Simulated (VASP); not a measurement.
# Ru2Pt (P-3m1) in VASP: a series of runs

Ru2Pt is run at these levels: PBE; tasks: single point, relaxation of cell and atoms.

Everything below comes from runs of VASP 6.6.1. Logs are shortened: lines on timing, memory, paths and dates and some standing lists are left out, and cuts for length are marked.

## Step 1: The cell of the first run

The structure is trigonal, space group P-3m1 (No. 164). The conventional cell has a = 2.734 Å, b = 2.734 Å, c = 6.693 Å, α = 90.00°, β = 90.00°, γ = 120.00°. Within 3.4 Å of Ru (site symmetry 3m) lie 9 Ru at 2.59 to 2.73 Å and 3 Pt at 2.81 Å. Pt (site symmetry -3m) has 6 Pt at 2.73 Å and 6 Ru at 2.81 Å within 3.6 Å.

The cell was generated, and may not be a known phase.

## Step 2: Single point, PBE

Input file INCAR:

```
  PREC = Accurate
  ENCUT = 500
  EDIFF = 1E-6
  ISMEAR = 0
  SIGMA = 0.2
  LREAL = F
  LASPH = T
  NELM = 120
  ALGO = Normal
  ISIF = 2
  LWAVE = F
  LCHARG = F
  GGA = PE
  NBANDS = 26
  GGA_COMPAT = F
```

Input file KPOINTS:

```
regular mesh
0
Gamma
  7 7 4
```

Input file POSCAR:

```
Ru2Pt
1.0
    2.7343463839     -0.0000000026      0.0000000000
   -1.3671731897      2.3680134325      0.0000000000
    0.0000000000      0.0000000000      6.6934259834
Ru Pt
2 1
Direct
    0.3333333333      0.6666666667      0.3465415834
    0.6666666667      0.3333333333      0.6534584166
    0.0000000000      0.0000000000      0.0000000000
```

Potentials or basis: VASP PAW PBE potentials, release 64 (Ru_pv, Pt).

Started as:

```sh
$ cat potpaw_PBE.64/Ru_pv/POTCAR potpaw_PBE.64/Pt/POTCAR > POTCAR
$ mpirun -np 1 vasp_std > vasp.out
```

OUTCAR:

```text
PREC = Accurate
   ENCUT = 500
   EDIFF = 1E-6
   ISMEAR = 0
   LREAL = F
   LASPH = T
   NELM = 120
   ISIF = 2
   GGA = PE

 ion  position               nearest neighbor table
   1  0.333  0.667  0.347-   2 2.59   2 2.59   2 2.59   3 2.81   3 2.81   3 2.81
   2  0.667  0.333  0.653-   1 2.59   1 2.59   1 2.59   3 2.81   3 2.81   3 2.81
   3  0.000  0.000  0.000-   1 2.81   2 2.81   1 2.81   2 2.81   2 2.81   1 2.81

  LATTYP: Found a hexagonal cell.
 ALAT       =     2.7343463839
 C/A-ratio  =     2.4479071206

  Lattice vectors:

 A1 = (   2.7343463839,  -0.0000000026,   0.0000000000)
 A2 = (  -1.3671731897,   2.3680134325,   0.0000000000)
 A3 = (   0.0000000000,   0.0000000000,   6.6934259834)

Analysis of symmetry for initial positions (statically):
=====================================================================
 Subroutine PRICEL returns:
 Original cell was already a primitive cell.

 Routine SETGRP: Setting up the symmetry group for a
 hexagonal supercell.

 Subroutine GETGRP returns: Found 12 space group operations
 (whereof 12 operations were pure point group operations)
 out of a pool of 24 trial point group operations.

The static configuration has the point symmetry D_3d.

Analysis of symmetry for dynamics (positions and initial velocities):
=====================================================================
 Subroutine PRICEL returns:
 Original cell was already a primitive cell.

 Routine SETGRP: Setting up the symmetry group for a
 hexagonal supercell.

 Subroutine GETGRP returns: Found 12 space group operations
 (whereof 12 operations were pure point group operations)
 out of a pool of 24 trial point group operations.

The dynamic configuration has the point symmetry D_3d.

 Subroutine INISYM returns: Found 12 space group operations
 (whereof 12 operations are pure point group operations),
 and found     1 'primitive' translations

----------------------------------------------------------------------------------------

                                     Primitive cell

  volume of cell :      43.3397

  direct lattice vectors                    reciprocal lattice vectors
     2.734346384 -0.000000003  0.000000000     0.365718113  0.211147451  0.000000000
    -1.367173190  2.368013433  0.000000000     0.000000000  0.422294902  0.000000000
     0.000000000  0.000000000  6.693425983     0.000000000  0.000000000  0.149400322

  length of vectors
     2.734346384  2.734346384  6.693425983     0.422294902  0.422294902  0.149400322

  position of ions in fractional coordinates (direct lattice)
     0.333333333  0.666666667  0.346541583
     0.666666667  0.333333333  0.653458417
     0.000000000  0.000000000  0.000000000

  ion indices of the primitive-cell ions
   primitive index   ion index
                 1           1
                 2           2
                 3           3

----------------------------------------------------------------------------------------

 KPOINTS: regular mesh

Automatic generation of k-mesh.
 Grid dimensions read from file:
 generate k-points for:    7    7    4

 Generating k-lattice:

  Cartesian coordinates                     Fractional coordinates (reciprocal lattice)
     0.052245445  0.030163922  0.000000000     0.142857143  0.000000000  0.000000000
     0.000000000  0.060327843  0.000000000    -0.000000000  0.142857143  0.000000000
     0.000000000  0.000000000  0.037350081     0.000000000  0.000000000  0.250000000

  Length of vectors
     0.060327843  0.060327843  0.037350081

  Shift w.r.t. Gamma in fractional coordinates (k-lattice)
     0.000000000  0.000000000  0.000000000

 Subroutine IBZKPT returns following result:
 ===========================================

 Found     28 irreducible k-points:

 Following reciprocal coordinates:
            Coordinates               Weight
  0.000000  0.000000  0.000000      1.000000
  0.142857 -0.000000  0.000000      6.000000
  0.285714 -0.000000  0.000000      6.000000
  0.428571  0.000000  0.000000      6.000000
  0.142857  0.142857  0.000000      6.000000
  0.285714  0.142857  0.000000     12.000000
[... 16 lines left out ...]
  0.285714 -0.000000  0.500000      6.000000
  0.428571  0.000000  0.500000      6.000000
 [... further k-points ...]
   k-points           NKPTS =     28   k-points in BZ     NKDIM =     28   number of bands    NBANDS=     26
   number of dos      NEDOS =    301   number of ions     NIONS =      3
   total plane-waves  NPLWV =  20000
   dimension x,y,z NGX =    20 NGY =   20 NGZ =   50
   dimension x,y,z NGXF=    40 NGYF=   40 NGZF=  100
   ions per type =               2   1
   NGX,Y,Z   is equivalent  to a cutoff of  12.16, 12.16, 12.42 a.u.
   NGXF,Y,Z  is equivalent  to a cutoff of  24.32, 24.32, 24.84 a.u.
 SYSTEM =  unknown system
   PREC   = accura    normal or accurate (medium, high low for compatibility)
   ISTART =      0    job   : 0-new  1-cont  2-samecut
   ICHARG =      2    charge: 1-file 2-atom 10-const
   ISPIN  =      1    spin polarized calculation?
   LNONCOLLINEAR =      F non collinear calculations
   LSORBIT =      F    spin-orbit coupling
   LASPH  =      T    aspherical Exc in radial PAW
   ENCUT  =  500.0 eV  36.75 Ry    6.06 a.u.   4.99  4.99 12.20*2*pi/ulx,y,z
   NELM   =    120;   NELMIN=  2; NELMDL= -5     # of ELM steps
   EDIFF  = 0.1E-05   stopping-criterion for ELM
   LREAL  =      F    real-space projection
   EDIFFG = 0.1E-04   stopping-criterion for IOM
   NSW    =      0    number of steps for IOM
   IBRION =     -1    ionic relax: 0-MD 1-quasi-New 2-CG
   NFREE  =      0    steps in history (QN), initial steepest desc. (CG)
   ISIF   =      2    stress and relaxation
   ISYM   =      2    0-nonsym 1-usesym 2-fastsym
   POTIM  = 0.5000    time-step for ionic-motion
   TEBEG  =    0.0;   TEEND  =   0.0 temperature during run
   PSTRESS=    0.0 pullay stress
   NELECT =      38.0000    total number of electrons
   NUPDOWN=      -1.0000    fix difference up-down
   EMIN   =  10.00;   EMAX   =-10.00  energy-range for DOS
   EFERMI =   0.00;   METHOD = LEGACY
   ISMEAR =     0;   SIGMA  =   0.20  broadening in eV -4-tet -1-fermi 0-gaus
   EFERMI_NEDOS =   21; number of points for ismear=-14 and -15
   IALGO  =     38    algorithm
   IMIX   =      4    mixing-type and parameters
     AMIX     =   0.40;   BMIX     =  1.00
     AMIX_MAG =   1.60;   BMIX_MAG =  1.00
  volume/ion in A,a.u.               =      14.45        97.49
  Fermi-wavevector in a.u.,A,eV,Ry     =   1.566898  2.961007 33.404594  2.455168
  Thomas-Fermi vector in A             =   2.669158
   LORBIT       =      0    0 simple, 1 ext, 2 COOP (PROOUT), +10 PAW based schemes
   GGA     = PE    functional components
   LHFCALC =     F    Hartree Fock is set to
   AEXX    =    0.0000 exact exchange contribution
   IVDW    =     0    specifies the selected vdW correction
   LEPSILON=     F    determine dielectric tensor
   LRPA    =     F    only Hartree local field effects (RPA)
 non-spin polarized calculation
 Gauss-broadening in eV      SIGMA  =   0.20
  energy-cutoff  :      500.00
  volume of cell :       43.34
 maximum number of plane-waves:      1116
   NGX =  9   NGY =  9   NGZ = 25

 number of electron      38.0000003 magnetization

 Free energy of the ion-electron system (eV)
  ---------------------------------------------------
  ext. energy  EPLUGINS =         0.00000000
  ---------------------------------------------------
  free energy    TOTEN  =       -24.52990563 eV

  energy without entropy =      -24.48093158  energy(sigma->0) =      -24.50541860

 E-fermi :  11.9491     XC(G=0): -13.7320

 val. band max:       11.9194214682   @ k =  -0.1429   0.4286   0.2500
 cond. band min:      11.9941121153   @ k =   0.2857   0.1429   0.0000
 fundamental gap:      0.0746906470
 Fermi energy:        11.9491427388

 k-point     1 :       0.0000    0.0000    0.0000
  band No.  band energies     occupation
      1     -31.4752      2.00000
      2     -30.8002      2.00000
      3     -30.7370      2.00000
      4     -30.7370      2.00000
      5     -30.6197      2.00000
      6     -30.6197      2.00000
[... 18 lines left out ...]
     25      22.4388      0.00000
     26      22.5823      0.00000

 k-point     2 :       0.1429   -0.0000    0.0000
  band No.  band energies     occupation
      1     -31.4401      2.00000
      2     -30.9314      2.00000
      3     -30.7756      2.00000
      4     -30.7515      2.00000
      5     -30.7299      2.00000
      6     -30.6414      2.00000
[... 18 lines left out ...]
     25      22.4390      0.00000
     26      22.4394      0.00000

 k-point     3 :       0.2857   -0.0000    0.0000
  band No.  band energies     occupation
      1     -31.3845      2.00000
      2     -31.2096      2.00000
      3     -30.9624      2.00000
      4     -30.8585      2.00000
      5     -30.7797      2.00000
      6     -30.6930      2.00000
[... 18 lines left out ...]
     25      22.4395      0.00000
     26      22.4496      0.00000

 k-point     4 :       0.4286    0.0000    0.0000
  band No.  band energies     occupation
      1     -31.4492      2.00000
      2     -31.4053      2.00000
      3     -31.0137      2.00000
      4     -30.9223      2.00000
      5     -30.8434      2.00000
      6     -30.7360      2.00000
[... 18 lines left out ...]
     25      19.1534      0.00000
     26      22.4858      0.00000
[... 496 lines left out ...]
      1     -31.4377      2.00000
      2     -30.9333      2.00000
      3     -30.7756      2.00000
      4     -30.7522      2.00000
      5     -30.7298      2.00000
      6     -30.6414      2.00000
[... 18 lines left out ...]
     25      19.7248      0.00000
     26      22.4412      0.00000

 k-point    23 :       0.2857   -0.0000    0.5000
  band No.  band energies     occupation
      1     -31.3843      2.00000
      2     -31.2103      2.00000
      3     -30.9615      2.00000
      4     -30.8586      2.00000
      5     -30.7799      2.00000
      6     -30.6929      2.00000
[... 18 lines left out ...]
     25      19.8310      0.00000
     26      22.4400      0.00000

 k-point    24 :       0.4286    0.0000    0.5000
  band No.  band energies     occupation
      1     -31.4486      2.00000
      2     -31.4066      2.00000
      3     -31.0142      2.00000
      4     -30.9225      2.00000
      5     -30.8422      2.00000
      6     -30.7358      2.00000
[... 18 lines left out ...]
     25      19.7370      0.00000
     26      21.4524      0.00000

 [... further k-points ...]

------------------------ aborting loop because EDIFF is reached ----------------------------------------

  FORCE on cell =-STRESS in cart. coord.  units (eV):
  Direction    XX          YY          ZZ          XY          YZ          ZX
  --------------------------------------------------------------------------------------
  -------------------------------------------------------------------------------------
  Total       -0.2298159     -0.2298159      0.1573653      0.0000000      0.0000000      0.0000000
  in kB       -8.4958050     -8.4958050      5.8174592      0.0000000      0.0000000      0.0000000
  external PRESSURE =      -3.7247169 kB  Pullay stress =       0.0000000 kB

 VOLUME and BASIS-vectors are now :
 -----------------------------------------------------------------------------
  energy-cutoff  :      500.00
  volume of cell :       43.34
      direct lattice vectors                 reciprocal lattice vectors
     2.734346384 -0.000000003  0.000000000     0.365718113  0.211147451  0.000000000
    -1.367173190  2.368013433  0.000000000     0.000000000  0.422294902  0.000000000
     0.000000000  0.000000000  6.693425983     0.000000000  0.000000000  0.149400322

 POSITION                                       TOTAL-FORCE (eV/Angst)
 -----------------------------------------------------------------------------------
      0.00000      1.57868      2.31955        -0.000000      0.000000      0.034108
      1.36717      0.78934      4.37388         0.000000     -0.000000     -0.034108
      0.00000      0.00000      0.00000         0.000000      0.000000      0.000000
 -----------------------------------------------------------------------------------
    total drift:                                0.000000     -0.000000      0.000000

  FREE ENERGIE OF THE ION-ELECTRON SYSTEM (eV)
  ---------------------------------------------------
  free  energy   TOTEN  =       -24.5299056285 eV

  energy  without entropy=      -24.4809315777  energy(sigma->0) =      -24.50541860
```

Run time: 52 s. Hardware: 1 thread of Intel Xeon 8481C, shared host; peak memory 0.17 GiB.

Results:

```yaml
Free_energy: -24.5299 eV
Pressure: -0.4 GPa
Largest_force: 0.034 eV/Å
Band_gap_on_the_k_mesh: zero (bands 19 and 20 overlap by 2.38 eV)
```

Forces in eV/Å, atoms in the order of the input:
```
Ru   0.000  0.000  0.034
Ru   0.000  0.000 -0.034
Pt   0.000  0.000  0.000
```

Stress tensor (GPa, compression positive):
```
-0.85  0.00  0.00
 0.00 -0.85  0.00
 0.00  0.00  0.58
```

Caveat: the k points lie up to 0.38 Å⁻¹ apart, too coarse for converged energies and pressures of a metal; spin-orbit coupling is left out, which moves the levels of the heavy elements.

[end of part 1 of 2]

The gap in the log of VASP goes by the Fermi energy; the results here count the filled bands.